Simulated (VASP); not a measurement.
# CdSe (P6_3mc) in VASP: further runs

The runs below take CdSe through single point, with r2SCAN.

Program: VASP 6.6.1. These are calculated values, not measurements. Logs are shortened: lines on timing, memory, paths and dates and some standing lists are left out, and cuts for length are marked.

### Step 1. The cell of the first run

Symmetry: P6_3mc, No. 186, hexagonal system. The conventional cell has a = 4.302 Å, b = 4.302 Å, c = 7.021 Å, α = 90.00°, β = 90.00°, γ = 120.00°. Within 3.3 Å of Cd (site symmetry 3m) lie 4 Se at 2.53 to 3.03 Å. Within 3.3 Å of Se (site symmetry 3m) lie 4 Cd at 2.53 to 3.03 Å.

### Step 2. Single point, r2SCAN (atoms moved along the polar distortion)

Contents of POSCAR:

```
CdSe
1.0
    4.3021423044      0.0000000000      0.0000000000
   -2.1510711522      3.7257645263      0.0000000000
    0.0000000000      0.0000000000      7.0214577968
Cd Se
2 2
Direct
    0.3333333333      0.6666666667     -0.0278258072
    0.6666666667      0.3333333333      0.4721741928
    0.3333333333      0.6666666667      0.4038258072
    0.6666666667      0.3333333333      0.9038258072
```

Contents of INCAR.step1:

```
ALGO     = Normal         # electronic algorithm
EDIFF    = 1E-4           # SCF threshold, eV
ENCUT    = 520            # plane-wave cutoff, eV
GGA      = PE             # functional
ISMEAR   = 0              # smearing method
LASPH    = T              # aspherical terms in the spheres
LCHARG   = F              # write CHGCAR
LREAL    = F              # projectors in reciprocal space
LWAVE    = T              # write WAVECAR
NBANDS   = 26             # bands
NELM     = 60             # most SCF steps
PREC     = Accurate       # precision mode
SIGMA    = 0.01           # smearing width, eV
```

Contents of INCAR.step2:

```
ALGO     = Normal         # electronic algorithm
EDIFF    = 1E-7           # SCF threshold, eV
ENCUT    = 520            # plane-wave cutoff, eV
ISIF     = 2              # what is computed and relaxed
ISMEAR   = 0              # smearing method
ISTART   = 1            
LASPH    = T              # aspherical terms in the spheres
LCHARG   = F              # write CHGCAR
LMIXTAU  = T            
LREAL    = F              # projectors in reciprocal space
LWAVE    = F              # write WAVECAR
METAGGA  = R2SCAN         # meta-GGA
NBANDS   = 26             # bands
NELM     = 60             # most SCF steps
PREC     = Accurate       # precision mode
SIGMA    = 0.01           # smearing width, eV
```

Contents of KPOINTS:

```
k-points
0
Gamma
  9 9 6
```

Potentials or basis: VASP PAW PBE potentials, release 64 (Cd, Se).

On the command line:

```sh
$ cat potpaw_PBE.64/Cd/POTCAR potpaw_PBE.64/Se/POTCAR > POTCAR
$ cp INCAR.step1 INCAR
$ mpirun -np 1 vasp_std > vasp.out
$ cp INCAR.step2 INCAR
$ mpirun -np 1 vasp_std > vasp.out
```

OUTCAR:

```text
EDIFF = 1E-7
   ENCUT = 520
   ISIF = 2
   ISMEAR = 0
   ISTART = 1
   LASPH = T
   LREAL = F
   METAGGA = R2SCAN
   NELM = 60
   PREC = Accurate

 ion  position               nearest neighbor table
   1  0.333  0.667  0.972-   4 2.53   4 2.53   4 2.53   3 3.03
   2  0.667  0.333  0.472-   3 2.53   3 2.53   3 2.53   4 3.03
   3  0.333  0.667  0.404-   2 2.53   2 2.53   2 2.53   1 3.03
   4  0.667  0.333  0.904-   1 2.53   1 2.53   1 2.53   2 3.03

  LATTYP: Found a hexagonal cell.
 ALAT       =     4.3021423044
 C/A-ratio  =     1.6320840409

  Lattice vectors:

 A1 = (   4.3021423044,   0.0000000000,   0.0000000000)
 A2 = (  -2.1510711522,   3.7257645263,   0.0000000000)
 A3 = (   0.0000000000,   0.0000000000,   7.0214577968)

Analysis of symmetry for initial positions (statically):
=====================================================================
 Subroutine PRICEL returns:
 Original cell was already a primitive cell.

 Routine SETGRP: Setting up the symmetry group for a
 hexagonal supercell.

 Subroutine GETGRP returns: Found 12 space group operations
 (whereof  6 operations were pure point group operations)
 out of a pool of 24 trial point group operations.

The static configuration has the point symmetry C_3v.
 The point group associated with its full space group is C_6v.

Analysis of symmetry for dynamics (positions and initial velocities):
=====================================================================
 Subroutine PRICEL returns:
 Original cell was already a primitive cell.

 Routine SETGRP: Setting up the symmetry group for a
 hexagonal supercell.

 Subroutine GETGRP returns: Found 12 space group operations
 (whereof  6 operations were pure point group operations)
 out of a pool of 24 trial point group operations.

The dynamic configuration has the point symmetry C_3v.
 The point group associated with its full space group is C_6v.

 Subroutine INISYM returns: Found 12 space group operations
 (whereof  6 operations are pure point group operations),
 and found     1 'primitive' translations

----------------------------------------------------------------------------------------

                                     Primitive cell

  volume of cell :     112.5453

  direct lattice vectors                    reciprocal lattice vectors
[... 83 lines left out ...]
   ISTART =      1    job   : 0-new  1-cont  2-samecut
   ICHARG =      0    charge: 1-file 2-atom 10-const
   ISPIN  =      1    spin polarized calculation?
   LNONCOLLINEAR =      F non collinear calculations
   LSORBIT =      F    spin-orbit coupling
   LASPH  =      T    aspherical Exc in radial PAW
   ENCUT  =  520.0 eV  38.22 Ry    6.18 a.u.   8.00  8.00 13.06*2*pi/ulx,y,z
   NELM   =     60;   NELMIN=  2; NELMDL=  0     # of ELM steps
   EDIFF  = 0.1E-06   stopping-criterion for ELM
   LREAL  =      F    real-space projection
   EDIFFG = 0.1E-05   stopping-criterion for IOM
   NSW    =      0    number of steps for IOM
   IBRION =     -1    ionic relax: 0-MD 1-quasi-New 2-CG
   NFREE  =      0    steps in history (QN), initial steepest desc. (CG)
   ISIF   =      2    stress and relaxation
   ISYM   =      2    0-nonsym 1-usesym 2-fastsym
   POTIM  = 0.5000    time-step for ionic-motion
   TEBEG  =    0.0;   TEEND  =   0.0 temperature during run
   PSTRESS=    0.0 pullay stress
   NELECT =      36.0000    total number of electrons
   NUPDOWN=      -1.0000    fix difference up-down
   EMIN   =  10.00;   EMAX   =-10.00  energy-range for DOS
   EFERMI =   0.00;   METHOD = LEGACY
   ISMEAR =     0;   SIGMA  =   0.01  broadening in eV -4-tet -1-fermi 0-gaus
   EFERMI_NEDOS =   21; number of points for ismear=-14 and -15
   IALGO  =     38    algorithm
   IMIX   =      4    mixing-type and parameters
     AMIX     =   0.40;   BMIX     =  1.00
     AMIX_MAG =   1.60;   BMIX_MAG =  1.00
  volume/ion in A,a.u.               =      28.14       189.87
  Fermi-wavevector in a.u.,A,eV,Ry     =   1.119609  2.115755 17.055244  1.253525
  Thomas-Fermi vector in A             =   2.256250
   LORBIT       =      0    0 simple, 1 ext, 2 COOP (PROOUT), +10 PAW based schemes
   METAGGA = R2SCAN    functional components
   LHFCALC =     F    Hartree Fock is set to
   AEXX    =    0.0000 exact exchange contribution
   IVDW    =     0    specifies the selected vdW correction
   LEPSILON=     F    determine dielectric tensor
   LRPA    =     F    only Hartree local field effects (RPA)
 non-spin polarized calculation
 Gauss-broadening in eV      SIGMA  =   0.01
  energy-cutoff  :      520.00
  volume of cell :      112.55
 maximum number of plane-waves:      3048
 NGX is ok and might be reduce to    32

 number of electron      35.9999998 magnetization

 Free energy of the ion-electron system (eV)
  ---------------------------------------------------
  ext. energy  EPLUGINS =         0.00000000
  ---------------------------------------------------
  free energy    TOTEN  =       -71.38412936 eV

  energy without entropy =      -71.38412936  energy(sigma->0) =      -71.38412936

 E-fermi :   0.6472     XC(G=0):  -9.4053

 val. band max:        0.5661719516   @ k =   0.0000   0.0000   0.0000
 cond. band min:       1.9366174667   @ k =   0.0000   0.0000   0.0000
 fundamental gap:      1.3704455151
 Fermi energy:         0.6472209703

 k-point     1 :       0.0000    0.0000    0.0000
  band No.  band energies     occupation
      1     -12.4960      2.00000
      2     -12.1654      2.00000
      3      -7.7481      2.00000
      4      -7.7481      2.00000
      5      -7.7320      2.00000
      6      -7.7320      2.00000
[... 685 lines left out ...]
     25       9.6242      0.00000
     26       9.6242      0.00000

 [... further k-points ...]
[... 5 lines left out ...]
  --------------------------------------------------------------------------------------
  -------------------------------------------------------------------------------------
  Total        4.4726551      4.4726551     -1.2631312      0.0000000      0.0000000      0.0000000
  in kB       63.6720046     63.6720046    -17.9817345      0.0000000      0.0000000      0.0000000
  external PRESSURE =      36.4540916 kB  Pullay stress =       0.0000000 kB

 VOLUME and BASIS-vectors are now :
 -----------------------------------------------------------------------------
  energy-cutoff  :      520.00
  volume of cell :      112.55
      direct lattice vectors                 reciprocal lattice vectors
     4.302142304  0.000000000  0.000000000     0.232442334  0.134200644  0.000000000
    -2.151071152  3.725764526  0.000000000     0.000000000  0.268401289  0.000000000
     0.000000000  0.000000000  7.021457797     0.000000000  0.000000000  0.142420567

 POSITION                                       TOTAL-FORCE (eV/Angst)
 -----------------------------------------------------------------------------------
     -0.00000      2.48384      6.82608        -0.000000      0.000000      0.766697
      2.15107      1.24192      3.31535         0.000000     -0.000000      0.766697
     -0.00000      2.48384      2.83545        -0.000000      0.000000     -0.766697
      2.15107      1.24192      6.34617         0.000000      0.000000     -0.766697
 -----------------------------------------------------------------------------------
    total drift:                               -0.000000     -0.000000      0.001348

  FREE ENERGIE OF THE ION-ELECTRON SYSTEM (eV)
  ---------------------------------------------------
  free  energy   TOTEN  =       -71.3841293557 eV

  energy  without entropy=      -71.3841293557  energy(sigma->0) =      -71.38412936
```

OUTCAR.step1:

```text
EDIFF = 1E-4
   ENCUT = 520
   GGA = PE
   ISMEAR = 0
[... 928 lines left out ...]
     -0.00000      2.48384      6.82608        -0.000000      0.000000      0.790527
      2.15107      1.24192      3.31535        -0.000000     -0.000000      0.790527
     -0.00000      2.48384      2.83545         0.000000      0.000000     -0.790527
      2.15107      1.24192      6.34617        -0.000000      0.000000     -0.790527
 -----------------------------------------------------------------------------------
    total drift:                               -0.000000     -0.000000     -0.000190

  FREE ENERGIE OF THE ION-ELECTRON SYSTEM (eV)
  ---------------------------------------------------
  free  energy   TOTEN  =       -10.4872443786 eV

  energy  without entropy=      -10.4872443786  energy(sigma->0) =      -10.48724438
```

OSZICAR.step1:

```text
N       E                     dE             d eps       ncg     rms          rms(c)
DAV:   1     0.242045184006E+03    0.24205E+03   -0.17193E+04  2496   0.125E+03
DAV:   2     0.128506737485E+01   -0.24076E+03   -0.23311E+03  2704   0.308E+02
DAV:   3    -0.112145271431E+02   -0.12500E+02   -0.12438E+02  2998   0.710E+01
DAV:   4    -0.113116974709E+02   -0.97170E-01   -0.97084E-01  2734   0.594E+00
DAV:   5    -0.113123036545E+02   -0.60618E-03   -0.60615E-03  2882   0.451E-01    0.964E+00
DAV:   6    -0.105286404831E+02    0.78366E+00   -0.13394E+00  2958   0.117E+01    0.740E+00
DAV:   7    -0.104900582692E+02    0.38582E-01   -0.64836E-01  2658   0.412E+00    0.265E+00
DAV:   8    -0.104869652461E+02    0.30930E-02   -0.75279E-02  2584   0.280E+00    0.446E-01
DAV:   9    -0.104870297759E+02   -0.64530E-04   -0.96298E-03  2704   0.115E+00    0.139E-01
DAV:  10    -0.104871381099E+02   -0.10833E-03   -0.10669E-03  2696   0.365E-01    0.736E-02
DAV:  11    -0.104872467081E+02   -0.10860E-03   -0.23438E-04  2204   0.953E-02    0.309E-02
DAV:  12    -0.104872443786E+02    0.23295E-05   -0.50981E-05  1346   0.821E-02
   1 F= -.10487244E+02 E0= -.10487244E+02  d E =-.336738E-40
```

Run time: 7.9 min. Hardware: 1 thread of Intel Xeon 6975P-C (Granite Rapids), shared host; peak memory 0.32 GiB.

What came out:

* Free energy: -71.3841 eV
* Pressure: 3.6 GPa
* Largest force: 0.767 eV/Å
* Band gap on the k mesh: 1.37 eV

Forces on the atoms (eV/Å):
```
Cd   0.000  0.000  0.767
Cd   0.000  0.000  0.767
Se   0.000  0.000 -0.767
Se   0.000  0.000 -0.767
```

Stress tensor (GPa, compression positive):
```
 6.37  0.00  0.00
 0.00  6.37  0.00
 0.00  0.00 -1.80
```

Levels at points of the mesh, in eV from the valence-band top:
```tsv
k point	band 16	band 17	band 18	band 19	band 20	band 21
(0.00, 0.00, 0.00)	-0.02	0.00	0.00	1.37	2.19	6.42
(0.00, 0.00, 0.50)	-0.27	-0.27	-0.27	2.57	2.57	6.37
```

Caveat: the cell differs from its parent crystal (atoms moved along the polar distortion); the stress differs along the axes, from -2 to 6 GPa; the PAW data sets were made with another functional, which shifts forces and pressure a little. A k mesh can miss the band edges.

[end of part 1 of 2]
